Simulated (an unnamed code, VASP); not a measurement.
## Two plane-wave programs on Ga3MoRu

```
Ga Mo Ru
1.0
     6.35727    0.00000    0.00000
    -3.17863    5.50555    0.00000
     0.00000    0.00000    4.96767
Ga Mo Ru
6 2 2
Cartesian
  4.4197 1.1186 3.7258
  1.2411 4.3869 1.2419
  0.0000 2.2373 1.2419
  3.1786 3.2683 3.7258
  1.9375 1.1186 3.7258
  -1.2411 4.3869 1.2419
  0.0000 0.0000 0.0000
  0.0000 0.0000 2.4838
  3.1786 1.8352 1.2419
  0.0000 3.6704 3.7258
```

Change from the starting cell: species swapped into the BaNbS3 type (P6_3/mmc, No. 194).

Alike in both runs: functional PBE; k mesh 3 × 3 × 4; occupations gaussian, width 0.1 eV; no spin polarisation.

The unnamed code relaxed the structure, and its values are those at the end. VASP's run is a single point on that final structure, the one shown.

```csv
,VASP,unnamed code
version,VASP 6.6.1,unnamed code
potentials or method,"VASP PAW PBE potentials, release 64 (Ga_d, Mo_sv, Ru_pv)","scalar-relativistic, plane waves, PAW"
plane-wave cutoff (eV),520,420
valence electrons in the cell,134,138
```

```csv
,VASP,unnamed code,unnamed code less VASP
gap on the k mesh at the Fermi level (eV),none,none,-
pressure (GPa),0.6,0.3,-0.29
rms of the force components (eV/Å),0.016,0.016,-0.0004
```

A gap of «none» marks a metal or a gap that the smearing closes. VASP's potentials hold 134 valence electrons a cell and the unnamed code's 138, so a difference there can come from the potentials and not from the codes.

The k mesh is coarse, so the values compare programs but aren't converged.

How long it took:

|  | unnamed code | VASP |
| --- | --- | --- |
| wall time | 160 s | not given |
| run on | 1 thread | 1 core |
| processor | Intel Xeon at 2.5 GHz (Skylake/Cascade Lake) | Intel Xeon 6975P-C (Granite Rapids) |
| launch command | `dft run input.yaml --threads 1 --pin off --max-ram 2560MiB --backend cpu --events-out ev --progress --plain --runs-dir out` | `mpirun -np 1 vasp_std > vasp.out` |

Each run was timed once on a shared host, so it is rough. The unnamed code's time covers its whole relaxation, of 8 steps. The unnamed code was a development build.
